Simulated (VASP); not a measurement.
# LaYO (P-6m2) in VASP: relaxation of cell and atoms with PBE

Aim: the relaxation of cell and atoms of LaYO with PBE.

Everything below comes from runs of VASP 6.6.1. Logs are shortened: lines on timing, memory, paths and dates and some standing lists are left out, and cuts for length are marked.

## 1. The cell of the first run

Symmetry: P-6m2, No. 187, hexagonal system. Conventional cell: a = 4.108 Å, b = 4.108 Å, c = 3.973 Å, α = 90.00°, β = 90.00°, γ = 120.00°. Within 4.2 Å of La (site symmetry -6m2) lie 6 Y at 3.09 Å and 6 O at 3.09 Å and 8 La at 3.97 to 4.11 Å. Within 3.1 Å of Y (site symmetry -6m2) lie 3 O at 2.37 Å and 6 La at 3.09 Å. O (site symmetry -6m2) has 3 Y at 2.37 Å and 6 La at 3.09 Å within 3.1 Å.

The cell was generated, and may not be a known phase.

## 2. Relaxation of cell and atoms, PBE

INCAR reads:

```
  PREC = Accurate
  ENCUT = 1340
  EDIFF = 1E-7
  ISMEAR = 0
  SIGMA = 0.1
  LREAL = False
  LASPH = True
  NELM = 200
  ALGO = Normal
  ISIF = 3
  LWAVE = False
  LCHARG = False
  GGA = PE
  IBRION = 2
  NSW = 90
  EDIFFG = -0.04
  GGA_COMPAT = False
  NELMIN = 4
  LMAXMIX = 6
```

KPOINTS reads:

```
Automatic mesh
0
Gamma
  6 6 4
```

POSCAR reads:

```
LaYO
1.0
    4.1076911100      0.0000000000      0.0000000000
   -2.0538455500      3.5573648500      0.0000000000
    0.0000000000      0.0000000000      3.9729970200
La Y O
1 1 1
Direct
    0.0000000000      0.0000000000      0.5000000000
    0.6666666700      0.3333333300      0.0000000000
    0.3333333300      0.6666666700      0.0000000000
```

Potentials or basis: VASP PAW PBE potentials, release 64 (La, Y_sv, O_h).

The run is started by

```console
$ cat potpaw_PBE.64/La/POTCAR potpaw_PBE.64/Y_sv/POTCAR potpaw_PBE.64/O_h/POTCAR > POTCAR
$ mpirun -np 1 vasp_std > vasp.out
```

OUTCAR:

```text
PREC = Accurate
   ENCUT = 1340
   EDIFF = 1E-7
   ISMEAR = 0
   LREAL = False
   LASPH = True
   NELM = 200
   ISIF = 3
   GGA = PE
   IBRION = 2
   NSW = 90
   EDIFFG = -0.04
   NELMIN = 4

 ion  position               nearest neighbor table
   1  0.000  0.000  0.500-   2 3.09   2 3.09   2 3.09   2 3.09   2 3.09   2 3.09
   2  0.667  0.333  0.000-   3 2.37   3 2.37   3 2.37   1 3.09   1 3.09   1 3.09   1 3.09   1 3.09
                             1 3.09
   3  0.333  0.667  0.000-   2 2.37   2 2.37   2 2.37

  LATTYP: Found a hexagonal cell.
 ALAT       =     4.1076911100
 C/A-ratio  =     0.9672092944

  Lattice vectors:

 A1 = (   4.1076911100,   0.0000000000,   0.0000000000)
 A2 = (  -2.0538455500,   3.5573648500,   0.0000000000)
 A3 = (   0.0000000000,   0.0000000000,   3.9729970200)

Analysis of symmetry for initial positions (statically):
=====================================================================
 Subroutine PRICEL returns:
 Original cell was already a primitive cell.

 Routine SETGRP: Setting up the symmetry group for a
 hexagonal supercell.

 Subroutine GETGRP returns: Found 12 space group operations
 (whereof 12 operations were pure point group operations)
 out of a pool of 24 trial point group operations.

The static configuration has the point symmetry D_3h.

Analysis of symmetry for dynamics (positions and initial velocities):
=====================================================================
 Subroutine PRICEL returns:
 Original cell was already a primitive cell.

 Routine SETGRP: Setting up the symmetry group for a
 hexagonal supercell.

 Subroutine GETGRP returns: Found 12 space group operations
 (whereof 12 operations were pure point group operations)
 out of a pool of 24 trial point group operations.

The dynamic configuration has the point symmetry D_3h.

 Subroutine INISYM returns: Found 12 space group operations
 (whereof 12 operations are pure point group operations),
 and found     1 'primitive' translations

----------------------------------------------------------------------------------------

                                     Primitive cell

  volume of cell :      58.0556

  direct lattice vectors                    reciprocal lattice vectors
     4.107691110  0.000000000  0.000000000     0.243445764  0.140553477  0.000000000
    -2.053845550  3.557364850  0.000000000     0.000000000  0.281106955  0.000000000
     0.000000000  0.000000000  3.972997020     0.000000000  0.000000000  0.251699157

  length of vectors
     4.107691110  4.107691106  3.972997020     0.281106954  0.281106955  0.251699157

  position of ions in fractional coordinates (direct lattice)
[... 99 lines left out ...]
  Fermi-wavevector in a.u.,A,eV,Ry     =   1.283845  2.426116 22.425922  1.648259
  Thomas-Fermi vector in A             =   2.416074
   LORBIT       =      0    0 simple, 1 ext, 2 COOP (PROOUT), +10 PAW based schemes
   GGA     = PE    functional components
   LHFCALC =     F    Hartree Fock is set to
   AEXX    =    0.0000 exact exchange contribution
   IVDW    =     0    specifies the selected vdW correction
   LEPSILON=     F    determine dielectric tensor
   LRPA    =     F    only Hartree local field effects (RPA)
 conjugate gradient relaxation of ions
 non-spin polarized calculation
 Gauss-broadening in eV      SIGMA  =   0.10
  energy-cutoff  :     1340.00
  volume of cell :       58.06
 maximum number of plane-waves:      6486
 NGX is ok and might be reduce to    50

--------------------------------------- Ionic step        1  -------------------------------------------

 number of electron      28.0000000 magnetization

 Free energy of the ion-electron system (eV)
  ---------------------------------------------------
  ext. energy  EPLUGINS =         0.00000000
  ---------------------------------------------------
  free energy    TOTEN  =       -18.59133308 eV

  energy without entropy =      -18.56751168  energy(sigma->0) =      -18.57942238

------------------------ aborting loop because EDIFF is reached ----------------------------------------

  FORCE on cell =-STRESS in cart. coord.  units (eV):
  Direction    XX          YY          ZZ          XY          YZ          ZX
  --------------------------------------------------------------------------------------
  -------------------------------------------------------------------------------------
  Total        1.6259219      1.6259219      5.6158582      0.0000000      0.0000000      0.0000000
  in kB       44.8710101     44.8710100    154.9823667      0.0000001      0.0000000      0.0000000
  external PRESSURE =      81.5747956 kB  Pullay stress =       0.0000000 kB
[... 24 lines left out ...]
--------------------------------------- Ionic step        2  -------------------------------------------

 number of electron      28.0000001 magnetization

 E-fermi :   7.2700     XC(G=0): -10.2502

 val. band max:        7.2582910047   @ k =   0.3333   0.1667   0.5000
 cond. band min:       7.3217851040   @ k =   0.5000  -0.0000   0.2500
 fundamental gap:      0.0634940994
 Fermi energy:         7.2700152421

 k-point     1 :       0.0000    0.0000    0.0000
  band No.  band energies     occupation
      1     -35.5585      2.00000
      2     -25.8849      2.00000
      3     -15.6814      2.00000
      4     -15.6180      2.00000
      5     -15.6180      2.00000
      6     -11.3123      2.00000
[... 497 lines left out ...]
  FREE ENERGIE OF THE ION-ELECTRON SYSTEM (eV)
  ---------------------------------------------------
  free  energy   TOTEN  =       -19.0978087125 eV

  energy  without entropy=      -19.0786691612  energy(sigma->0) =      -19.08823894

[... ionic steps 4 to 7 ...]

--------------------------------------- Ionic step        8  -------------------------------------------

 number of electron      27.9999998 magnetization

------------------------ aborting loop because EDIFF is reached ----------------------------------------
[... 69 lines left out ...]
--------------------------------------- Ionic step       10  -------------------------------------------

 number of electron      27.9999999 magnetization

 Free energy of the ion-electron system (eV)
  ---------------------------------------------------
  ext. energy  EPLUGINS =         0.00000000
  ---------------------------------------------------
  free energy    TOTEN  =       -20.83149548 eV

  energy without entropy =      -20.80411108  energy(sigma->0) =      -20.81780328

 E-fermi :   5.8635     XC(G=0):  -9.4930

 val. band max:        5.8018844537   @ k =   0.3333   0.1667   0.0000
 cond. band min:       5.8721350352   @ k =   0.3333   0.1667   0.0000
 fundamental gap:      0.0702505815
 Fermi energy:         5.8634695953

 k-point     1 :       0.0000    0.0000    0.0000
  band No.  band energies     occupation
      1     -36.9363      2.00000
      2     -27.3201      2.00000
      3     -16.9887      2.00000
      4     -16.8990      2.00000
      5     -16.8990      2.00000
      6     -13.3911      2.00000
[... 460 lines left out ...]
  FREE ENERGIE OF THE ION-ELECTRON SYSTEM (eV)
  ---------------------------------------------------
  free  energy   TOTEN  =       -20.8314954784 eV

  energy  without entropy=      -20.8041110787  energy(sigma->0) =      -20.81780328

 reached required accuracy - stopping structural energy minimisation
```

OSZICAR:

```text
N       E                     dE             d eps       ncg     rms          rms(c)
DAV:   1     0.363060911509E+03    0.36306E+03   -0.21319E+04   772   0.441E+03
DAV:   2     0.495849898428E+02   -0.31348E+03   -0.30220E+03  1116   0.491E+02
DAV:   3    -0.126074918171E+02   -0.62192E+02   -0.59513E+02  1234   0.232E+02
[... 144 lines left out ...]
DAV:   8    -0.208314961589E+02   -0.88921E-05   -0.90110E-05  1216   0.656E-02    0.826E-03
DAV:   9    -0.208314960090E+02    0.14991E-06   -0.71336E-06  1406   0.199E-02    0.502E-03
DAV:  10    -0.208314951868E+02    0.82220E-06   -0.19920E-06  1162   0.167E-02    0.334E-03
DAV:  11    -0.208314954879E+02   -0.30113E-06   -0.17475E-07   752   0.557E-03    0.673E-04
DAV:  12    -0.208314954784E+02    0.95506E-08   -0.24460E-08   558   0.341E-03
  10 F= -.20831495E+02 E0= -.20817803E+02  d E =-.108099E-01
```

Wall time 16 min (1 thread of AMD EPYC 7R43 (Zen 3), shared host); peak memory 0.46 GiB.

Results:

- Free energy: -20.8315 eV
- Relaxed volume: 26.14 Å³/atom
- Relaxed cell: a = 3.767 Å, b = 3.767 Å, c = 6.381 Å, α = 90.00°, β = 90.00°, γ = 120.00°
- Space group after relaxing (to 0.1 Å): P-6m2 (No. 187)
- Pressure after relaxing: -0.1 GPa
- Band gap on the k mesh: zero (bands 14 and 15 overlap by 0.04 eV)

Stress tensor (GPa, compression positive):
```
-0.24  0.00  0.00
 0.00 -0.24  0.00
 0.00  0.00  0.21
```

Final structure:
```cif
data_structure
_symmetry_space_group_name_H-M 'P 1'
_symmetry_Int_Tables_number 1
_cell_length_a 3.7670
_cell_length_b 3.7670
_cell_length_c 6.3809
_cell_angle_alpha 90.000
_cell_angle_beta 90.000
_cell_angle_gamma 120.000
_cell_volume 78.42
loop_
_atom_site_label
_atom_site_type_symbol
_atom_site_fract_x
_atom_site_fract_y
_atom_site_fract_z
_atom_site_occupancy
La1 La 0.00000 0.00000 0.50000 1
Y1 Y 0.66667 0.33333 0.00000 1
O1 O 0.33333 0.66667 0.00000 1
```

Caveat: the k points lie up to 0.32 Å⁻¹ apart in the final cell; the volume moved by over 15 % at a fixed basis, so the end points are rough; spin-orbit coupling is left out, which moves the levels of the heavy elements.

The gap in the log of VASP goes by the Fermi energy; the results here count the filled bands.